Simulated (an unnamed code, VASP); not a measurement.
**One calculation of InPd, two programs**

```
In Pd
1.0
     3.29670    0.00000    0.00000
     0.00000    3.29670    0.00000
     0.00000    0.00000    3.22281
In Pd
1 1
Direct
  0.00000 0.00000 0.00000
  0.50000 0.50000 0.50000
```

Change from the starting cell: z stretched by -1.5 % at fixed volume.

Alike in both runs: task single point; functional LDA; k mesh 13 × 13 × 13; occupations fermi-dirac, width 0.03 eV; no spin polarisation.

```csv
,VASP,unnamed code
version,VASP 6.6.1,unnamed code
potentials or method,"VASP PAW LDA potentials, release 64 (In_d, Pd), cutoff 520 eV","all-electron LAPW, scalar-relativistic"
```

|  | VASP | unnamed code | unnamed code less VASP |
| --- | --- | --- | --- |
| pressure (GPa) | -6.6 | -6.9 | -0.33 |
| traceless stress, the component that is largest in VASP (GPa) | 0.37 | 0.38 | +0.003 |

LDA's correlation is that of Perdew and Zunger in VASP and of Perdew and Wang (1992) in the unnamed code. The unnamed code ran all-electron here, and VASP with PAW potentials.
